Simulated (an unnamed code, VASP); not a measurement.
## InSe: VASP beside the unnamed code

INCAR

```
SYSTEM = InSe
PREC     = Accurate       ! precision mode
ENCUT    = 500            ! plane-wave cutoff, eV
EDIFF    = 1E-6           ! SCF threshold, eV
ISMEAR   = -1             ! smearing method
SIGMA    = 0.05           ! smearing width, eV
LREAL    = .FALSE.        ! projectors in reciprocal space
LASPH    = .TRUE.         ! aspherical terms in the spheres
NELM     = 120            ! most SCF steps
ALGO     = Normal         ! electronic algorithm
ISIF     = 2              ! what is computed and relaxed
LWAVE    = .FALSE.        ! write WAVECAR
LCHARG   = .FALSE.        ! write CHGCAR
GGA      = RP             ! functional
NBANDS   = 48             ! bands
GGA_COMPAT= .FALSE.
```

Contents of KPOINTS:

```
regular mesh
0
G
  8 8 2
  0 0 0
```

File POSCAR:

```
InSe
1.0
    4.0473293151      0.0000000000      0.0000000000
   -2.0236646576      3.5050900044      0.0000000000
    0.0000000000      0.0000000000     18.0520649100
In Se
4 4
Direct
    0.3333333333      0.6666666667      0.0773904900
    0.3333333333      0.6666666667      0.9226095100
    0.0000000000      0.0000000000      0.4226063200
    0.0000000000      0.0000000000      0.5773936800
    0.3333333333      0.6666666667      0.3529842800
    0.3333333333      0.6666666667      0.6470157200
    0.6666666667      0.3333333333      0.1469999300
    0.6666666667      0.3333333333      0.8530000700
```

Contents of input.yaml:

```yaml
crystal:
  lattice:
    - [4.0473293151, 0.0, 0.0]
    - [-2.0236646576, 3.5050900044, 0.0]
    - [0.0, 0.0, 18.05206491]
  atoms:
    - { symbol: In, position: [0.3333333333, 0.6666666667, 0.07739049] }
    - { symbol: In, position: [0.3333333333, 0.6666666667, 0.92260951] }
    - { symbol: In, position: [0.0, 0.0, 0.42260632] }
    - { symbol: In, position: [0.0, 0.0, 0.57739368] }
    - { symbol: Se, position: [0.3333333333, 0.6666666667, 0.35298428] }
    - { symbol: Se, position: [0.3333333333, 0.6666666667, 0.64701572] }
    - { symbol: Se, position: [0.6666666667, 0.3333333333, 0.14699993] }
    - { symbol: Se, position: [0.6666666667, 0.3333333333, 0.85300007] }
hamiltonian:
  xc: rpbe
  pseudopotentials: { kind: paw }
kpoints:
  mp_grid: { grid: [8, 8, 2] }
  band_path:
    path:
      - [[0.0, 0.0, 0.0], [0.5, 0.0, 0.0], [0.3333333333, 0.3333333333, 0.0], [0.0, 0.0, 0.0], [0.0, 0.0, 0.5], [0.5, 0.0, 0.5], [0.3333333333, 0.3333333333, 0.5], [0.0, 0.0, 0.5]]
      - [[0.5, 0.0, 0.5], [0.5, 0.0, 0.0]]
      - [[0.3333333333, 0.3333333333, 0.0], [0.3333333333, 0.3333333333, 0.5]]
    npoints: 10
scf:
  occupations: { method: fermi_dirac, width: 0.05 }
  n_extra_bands: 20
output:
  forces: true
  stress: true
  eigenvalues: true
  fatbands: false
```

Alike in both runs: functional RPBE; k mesh 8 × 8 × 2; occupations fermi-dirac, width 0.05 eV; no spin polarisation.

|  | VASP | unnamed code |
| --- | --- | --- |
| version | VASP 6.6.1 | unnamed code |
| potentials or method | VASP PAW PBE potentials, release 64 (In_d, Se) | unnamed-code PAW |
| plane-wave cutoff (eV) | 500 | 420 |
| valence electrons in the cell | 76 | 116 |
| task | single point | band structure |

```tsv
	VASP	unnamed code	unnamed code less VASP
gap on the k mesh at the Fermi level (eV)	0.85	0.87	+0.013
least direct gap on the mesh (eV)	0.85	0.87	+0.013
pressure (GPa)	3.0	2.9	-0.05
traceless stress, the component that is largest in VASP (GPa)	-0.10	-0.10	+0.001
rms of the force components (eV/Å)	0.155	0.147	-0.0081
```

VASP's potentials were made for PBE, not for RPBE. Atom by atom the forces differ by 0.009 eV/Å (rms over components). VASP's potentials hold 76 valence electrons a cell and the unnamed code's 116, so a difference there can come from the potentials and not from the codes.

How long it took:

|  | VASP | unnamed code |
| --- | --- | --- |
| wall time | not given | 30 s |
| run on | 1 core | 4 threads |
| processor | virtual AMD Turin | Arm Neoverse V2 |
| launch command | `mpirun -np 1 vasp_std > vasp.out` | `dft run input.yaml --threads 4 --pin off --max-ram 11264MiB --backend cpu --events-out ev --progress --plain --runs-dir out` |

Each run was timed once on a shared host, so it is rough. A run may also have computed things that aren't shown. The unnamed code was a development build.
